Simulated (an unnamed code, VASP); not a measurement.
# One calculation of WC, two programs

```
W C
1.0
     0.00000    2.19268    2.19268
     2.52159    0.00000    2.19268
     2.52159    2.19268    0.00000
W C
1 1
Cartesian
  0.0000 0.0000 0.0000
  2.5216 2.1927 2.1927
```

Change from the starting cell: strain +0.1500 x Voigt [1, 0, 0, 0, 0, 0], atoms carried along.

Alike in both runs: task single point; functional PBEsol; k mesh 18 × 18 × 18; occupations gaussian, width 0.15 eV; no spin polarisation.

|  | VASP | unnamed code |
| --- | --- | --- |
| version | VASP 6.6.1 | unnamed code |
| potentials or method | VASP PAW PBE potentials, release 64 (W_sv, C) | scalar-relativistic, plane waves, PAW |
| plane-wave cutoff (eV) | 520 | 420 |
| valence electrons in the cell | 18 | 18 |

|  | VASP | unnamed code | unnamed code less VASP |
| --- | --- | --- | --- |
| gap on the k mesh at the Fermi level (eV) | none | none | - |
| pressure (GPa) | -34.9 | -35.4 | -0.57 |
| traceless stress, the component that is largest in VASP (GPa) | -12.15 | -11.93 | +0.217 |

VASP's potentials were made for PBE, not for PBEsol. A gap of «none» marks a metal or a gap that the smearing closes. Both programs put the cell under strong tension, so it lies far from rest at this level.

Spin-orbit coupling is off throughout. Noted on VASP's run: the cell as given lies far from equilibrium.

Cost of the runs:

|  | VASP | unnamed code |
| --- | --- | --- |
| wall time | not given | 5.4 s |
| run on | 1 core | 1 thread |
| processor | AMD EPYC 7571 | not recorded |
| launch command | `mpirun -np 1 vasp_std > vasp.out` | `dft run input.yaml --threads 1 --pin off --max-ram 1228MiB --backend cpu --events-out ev --progress --plain --runs-dir out` |

Each time is that of a single run on a shared host, so it is rough. A time includes anything else that the run computed. The unnamed code was a development build. These times show the scale of the cost.
